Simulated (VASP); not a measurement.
# MgGe2 (P-1) in VASP: a series of runs

MgGe2 is run at these levels: PBEsol; tasks: single point.

Program: VASP 6.6.1. These are calculated values, not measurements. Logs are shortened: lines on timing, memory, paths and dates and some standing lists are left out, and cuts for length are marked.

## 1. The cell of the first run

The typed cell holds 6 atoms: a = 5.858 Å, b = 5.788 Å, c = 6.815 Å, α = 116.58°, β = 116.62°, γ = 37.04°.

## 2. Single point, PBEsol

INCAR

```
SYSTEM = MgGe2
PREC = Accurate
ENCUT = 520
EDIFF = 1E-6
ISMEAR = -1
SIGMA = 0.05
LREAL = .FALSE.
LASPH = .TRUE.
NELM = 60
ALGO = Normal
ISIF = 2
LWAVE = .FALSE.
LCHARG = .FALSE.
GGA = PS
NBANDS = 39
```

KPOINTS

```
Automatic mesh
0
G
  7 7 4
  0 0 0
```

POSCAR

```
MgGe2
1.0
    5.5399834600     -1.9050608500      0.0000000000
    5.5029865400      1.7946311500      0.0000000000
   -3.2176250000      0.0321762500      6.0077740000
Ge Mg
4 2
Direct
    0.5292340000      0.5292340000      0.2936210000
    0.4707660000      0.4707660000      0.7063790000
    0.8803900000      0.8803900000      0.9854400000
    0.1196100000      0.1196100000      0.0145600000
    0.8152860000      0.8152860000      0.3492530000
    0.1847140000      0.1847140000      0.6507470000
```

Potentials or basis: VASP PAW PBE potentials, release 64 (Ge_d, Mg).

Run with:

```sh
$ cat potpaw_PBE.64/Ge_d/POTCAR potpaw_PBE.64/Mg/POTCAR > POTCAR
$ mpirun -np 1 vasp_std > vasp.out
```

OUTCAR:

```text
SYSTEM = MgGe2
   PREC = Accurate
   ENCUT = 520
   EDIFF = 1E-6
   ISMEAR = -1
   LREAL = .FALSE.
   LASPH = .TRUE.
   NELM = 60
   ISIF = 2
   GGA = PS

 ion  position               nearest neighbor table
   1  0.529  0.529  0.294-   3 2.69   3 2.71   6 2.88   6 2.90   5 3.00   5 3.13   5 3.19
   2  0.471  0.471  0.706-   4 2.69   4 2.71   5 2.88   5 2.90   6 3.00   6 3.13   6 3.19
   3  0.880  0.880  0.985-   4 2.55   1 2.69   1 2.71   5 2.89   6 2.93   6 2.95
   4  0.120  0.120  0.015-   3 2.55   2 2.69   2 2.71   6 2.89   5 2.93   5 2.95
   5  0.815  0.815  0.349-   2 2.88   3 2.89   2 2.90   4 2.93   4 2.95   1 3.00   1 3.13   1 3.19
                             6 3.51   6 3.56   6 3.60
   6  0.185  0.185  0.651-   1 2.88   4 2.89   1 2.90   3 2.93   3 2.95   2 3.00   2 3.13   2 3.19
                             5 3.51   5 3.56   5 3.60

  LATTYP: Found a triclinic cell.
 ALAT       =     5.8583848951
 B/A-ratio  =     1.1633308471
 C/A-ratio  =     0.6315523896
 COS(alpha) =     0.0094419689
 COS(beta)  =     0.3346251064
 COS(gamma) =     0.4479976299

  Lattice vectors:

 A1 = (  -5.5399834600,   1.9050608500,   0.0000000000)
 A2 = (  -3.2176250000,   0.0321762500,   6.0077740000)
 A3 = (  -0.0369969200,   3.6996920000,   0.0000000000)

Analysis of symmetry for initial positions (statically):
=====================================================================
 Subroutine PRICEL returns:
 Original cell was already a primitive cell.

 Routine SETGRP: Setting up the symmetry group for a
 triclinic supercell.

 Subroutine GETGRP returns: Found  2 space group operations
 (whereof  2 operations were pure point group operations)
 out of a pool of  2 trial point group operations.

The static configuration has the point symmetry S_2 .

Analysis of symmetry for dynamics (positions and initial velocities):
=====================================================================
 Subroutine PRICEL returns:
 Original cell was already a primitive cell.

 Routine SETGRP: Setting up the symmetry group for a
 triclinic supercell.

 Subroutine GETGRP returns: Found  2 space group operations
 (whereof  2 operations were pure point group operations)
 out of a pool of  2 trial point group operations.

The dynamic configuration has the point symmetry S_2 .

 Subroutine INISYM returns: Found  2 space group operations
 (whereof  2 operations are pure point group operations),
 and found     1 'primitive' translations

----------------------------------------------------------------------------------------

                                     Primitive cell

  volume of cell :     122.7133

  direct lattice vectors                    reciprocal lattice vectors
     5.539983460 -1.905060850  0.000000000     0.087861207 -0.269414158  0.048499353
     5.502986540  1.794631150  0.000000000     0.093267603  0.271225446  0.048499353
    -3.217625000  0.032176250  6.007774000     0.000000000  0.000000000  0.166451002

  length of vectors
     5.858384895  5.788226138  6.815239863     0.287499161  0.290885331  0.166451002

  position of ions in fractional coordinates (direct lattice)
     0.529234000  0.529234000  0.293621000
     0.470766000  0.470766000  0.706379000
     0.880390000  0.880390000  0.985440000
     0.119610000  0.119610000  0.014560000
     0.815286000  0.815286000  0.349253000
     0.184714000  0.184714000  0.650747000

  ion indices of the primitive-cell ions
   primitive index   ion index
                 1           1
                 2           2
                 3           3
                 4           4
                 5           5
                 6           6

----------------------------------------------------------------------------------------

 KPOINTS: Automatic mesh

Automatic generation of k-mesh.
 Grid dimensions read from file:
 generate k-points for:    7    7    4

 Generating k-lattice:

  Cartesian coordinates                     Fractional coordinates (reciprocal lattice)
     0.012551601 -0.038487737  0.006928479     0.142857143  0.000000000  0.000000000
     0.013323943  0.038746492  0.006928479     0.000000000  0.142857143  0.000000000
     0.000000000  0.000000000  0.041612750     0.000000000  0.000000000  0.250000000

  Length of vectors
     0.041071309  0.041555047  0.041612750

  Shift w.r.t. Gamma in fractional coordinates (k-lattice)
     0.000000000  0.000000000  0.000000000

 Subroutine IBZKPT returns following result:
 ===========================================

 Found     99 irreducible k-points:

 Following reciprocal coordinates:
            Coordinates               Weight
  0.000000  0.000000  0.000000      1.000000
  0.142857  0.000000 -0.000000      2.000000
  0.285714 -0.000000  0.000000      2.000000
  0.428571  0.000000 -0.000000      2.000000
  0.000000  0.142857  0.000000      2.000000
  0.142857  0.142857  0.000000      2.000000
[... 16 lines left out ...]
 -0.428571  0.428571  0.000000      2.000000
 -0.285714  0.428571  0.000000      2.000000
 [... further k-points ...]
   k-points           NKPTS =     99   k-points in BZ     NKDIM =     99   number of bands    NBANDS=     39
   number of dos      NEDOS =    301   number of ions     NIONS =      6
   total plane-waves  NPLWV = 124416
   dimension x,y,z NGX =    48 NGY =   48 NGZ =   54
   dimension x,y,z NGXF=    96 NGYF=   96 NGZF=  108
   ions per type =               4   2
   NGX,Y,Z   is equivalent  to a cutoff of  13.62, 13.79, 13.17 a.u.
   NGXF,Y,Z  is equivalent  to a cutoff of  27.24, 27.57, 26.34 a.u.
 SYSTEM =  MgGe2
   PREC   = accura    normal or accurate (medium, high low for compatibility)
   ISTART =      0    job   : 0-new  1-cont  2-samecut
   ICHARG =      2    charge: 1-file 2-atom 10-const
   ISPIN  =      1    spin polarized calculation?
   LNONCOLLINEAR =      F non collinear calculations
   LSORBIT =      F    spin-orbit coupling
   LASPH  =      T    aspherical Exc in radial PAW
   ENCUT  =  520.0 eV  38.22 Ry    6.18 a.u.  10.89 10.76 12.67*2*pi/ulx,y,z
   NELM   =     60;   NELMIN=  2; NELMDL= -5     # of ELM steps
   EDIFF  = 0.1E-05   stopping-criterion for ELM
   LREAL  =      F    real-space projection
   EDIFFG = 0.1E-04   stopping-criterion for IOM
   NSW    =      0    number of steps for IOM
   IBRION =     -1    ionic relax: 0-MD 1-quasi-New 2-CG
   NFREE  =      0    steps in history (QN), initial steepest desc. (CG)
   ISIF   =      2    stress and relaxation
   ISYM   =      2    0-nonsym 1-usesym 2-fastsym
   POTIM  = 0.5000    time-step for ionic-motion
   TEBEG  =    0.0;   TEEND  =   0.0 temperature during run
   PSTRESS=    0.0 pullay stress
   NELECT =      60.0000    total number of electrons
   NUPDOWN=      -1.0000    fix difference up-down
   EMIN   =  10.00;   EMAX   =-10.00  energy-range for DOS
   EFERMI =   0.00;   METHOD = LEGACY
   ISMEAR =    -1;   SIGMA  =   0.05  broadening in eV -4-tet -1-fermi 0-gaus
   EFERMI_NEDOS =   21; number of points for ismear=-14 and -15
   IALGO  =     38    algorithm
   IMIX   =      4    mixing-type and parameters
     AMIX     =   0.40;   BMIX     =  1.00
     AMIX_MAG =   1.60;   BMIX_MAG =  1.00
  volume/ion in A,a.u.               =      20.45       138.02
  Fermi-wavevector in a.u.,A,eV,Ry     =   1.289718  2.437213 22.631551  1.663372
  Thomas-Fermi vector in A             =   2.421594
   LORBIT       =      0    0 simple, 1 ext, 2 COOP (PROOUT), +10 PAW based schemes
   GGA     = PS    functional components
   LHFCALC =     F    Hartree Fock is set to
   AEXX    =    0.0000 exact exchange contribution
   IVDW    =     0    specifies the selected vdW correction
   LEPSILON=     F    determine dielectric tensor
   LRPA    =     F    only Hartree local field effects (RPA)
 non-spin polarized calculation
  energy-cutoff  :      520.00
  volume of cell :      122.71
 maximum number of plane-waves:      3323
 NGX is ok and might be reduce to    48

 number of electron      60.0000010 magnetization

 Free energy of the ion-electron system (eV)
  ---------------------------------------------------
  ext. energy  EPLUGINS =         0.00000000
  ---------------------------------------------------
  free energy    TOTEN  =       -23.08817040 eV

  energy without entropy =      -23.07127797  energy(sigma->0) =      -23.07972419

 E-fermi :   4.8144     XC(G=0): -10.2483

 val. band max:        4.7903804248   @ k =   0.4286   0.2857   0.2500
 cond. band min:       4.8148925675   @ k =   0.0000   0.2857   0.2500
 fundamental gap:      0.0245121426
 Fermi energy:         4.8143678857

 k-point     1 :       0.0000    0.0000    0.0000
  band No.  band energies     occupation
      1     -19.6085      2.00000
      2     -19.6084      2.00000
      3     -19.6044      2.00000
      4     -19.5789      2.00000
      5     -19.5725      2.00000
      6     -19.5677      2.00000
[... 31 lines left out ...]
     38      10.2713      0.00000
     39      10.8189      0.00000

 k-point     2 :       0.1429    0.0000   -0.0000
  band No.  band energies     occupation
      1     -19.6076      2.00000
      2     -19.6050      2.00000
      3     -19.6023      2.00000
      4     -19.5792      2.00000
      5     -19.5718      2.00000
      6     -19.5646      2.00000
[... 31 lines left out ...]
     38      10.7582      0.00000
     39      11.0447      0.00000

 k-point     3 :       0.2857   -0.0000    0.0000
  band No.  band energies     occupation
      1     -19.6050      2.00000
      2     -19.5983      2.00000
      3     -19.5954      2.00000
      4     -19.5811      2.00000
      5     -19.5711      2.00000
      6     -19.5542      2.00000
[... 832 lines left out ...]
 k-point    23 :      -0.4286    0.4286    0.0000
  band No.  band energies     occupation
      1     -19.6093      2.00000
      2     -19.6053      2.00000
      3     -19.6011      2.00000
      4     -19.5805      2.00000
      5     -19.5698      2.00000
      6     -19.5657      2.00000
[... 31 lines left out ...]
     38       9.6441      0.00000
     39      10.0761      0.00000

 k-point    24 :      -0.2857    0.4286    0.0000
  band No.  band energies     occupation
      1     -19.6066      2.00000
      2     -19.5975      2.00000
      3     -19.5950      2.00000
      4     -19.5811      2.00000
      5     -19.5709      2.00000
      6     -19.5542      2.00000
[... 31 lines left out ...]
     38       9.4542      0.00000
     39      10.8231      0.00000

 [... further k-points ...]

------------------------ aborting loop because EDIFF is reached ----------------------------------------

  FORCE on cell =-STRESS in cart. coord.  units (eV):
  Direction    XX          YY          ZZ          XY          YZ          ZX
  --------------------------------------------------------------------------------------
  -------------------------------------------------------------------------------------
  Total       -2.1256597     -2.2138744     -2.2911708      0.2753709      0.1530476     -0.2825662
  in kB      -27.7531771    -28.9049309    -29.9141332      3.5953150      1.9982306     -3.6892588
  external PRESSURE =     -28.8574137 kB  Pullay stress =       0.0000000 kB

 VOLUME and BASIS-vectors are now :
 -----------------------------------------------------------------------------
  energy-cutoff  :      520.00
  volume of cell :      122.71
      direct lattice vectors                 reciprocal lattice vectors
     5.539983460 -1.905060850  0.000000000     0.087861207 -0.269414158  0.048499353
     5.502986540  1.794631150  0.000000000     0.093267603  0.271225446  0.048499353
    -3.217625000  0.032176250  6.007774000     0.000000000  0.000000000  0.166451002

 POSITION                                       TOTAL-FORCE (eV/Angst)
 -----------------------------------------------------------------------------------
      4.89955     -0.04900      1.76401        -0.134852      0.018756     -0.038999
      2.92579     -0.02926      4.24377         0.134852     -0.018756      0.038999
      6.55134     -0.06551      5.92030         0.080618     -0.023163      0.165109
      1.27400     -0.01274      0.08747        -0.080618      0.023163     -0.165109
      7.87941     -0.07879      2.09823         0.007079     -0.004744      0.002344
     -0.05407      0.00054      3.90954        -0.007079      0.004744     -0.002344
 -----------------------------------------------------------------------------------
    total drift:                               -0.000000     -0.000000      0.000000

  FREE ENERGIE OF THE ION-ELECTRON SYSTEM (eV)
  ---------------------------------------------------
  free  energy   TOTEN  =       -23.0881704030 eV

  energy  without entropy=      -23.0712779725  energy(sigma->0) =      -23.07972419
```

Wall time 15 min (1 thread of Intel Xeon 6975P-C (Granite Rapids), shared host); peak memory 0.58 GiB.

Results:

```
Free energy            : -23.0882 eV
Pressure               : -2.9 GPa
Largest force          : 0.185 eV/Å
Band gap on the k mesh : zero (bands 30 and 31 overlap by 1.98 eV)
```

Forces on the atoms (eV/Å):
```
Ge  -0.135  0.019 -0.039
Ge   0.135 -0.019  0.039
Ge   0.081 -0.023  0.165
Ge  -0.081  0.023 -0.165
Mg   0.007 -0.005  0.002
Mg  -0.007  0.005 -0.002
```

Caveat: the PAW data sets were made with another functional, which shifts forces and pressure a little.

(Continued in part 2 of 2.)

The gap in the log of VASP goes by the Fermi energy; the results here count the filled bands.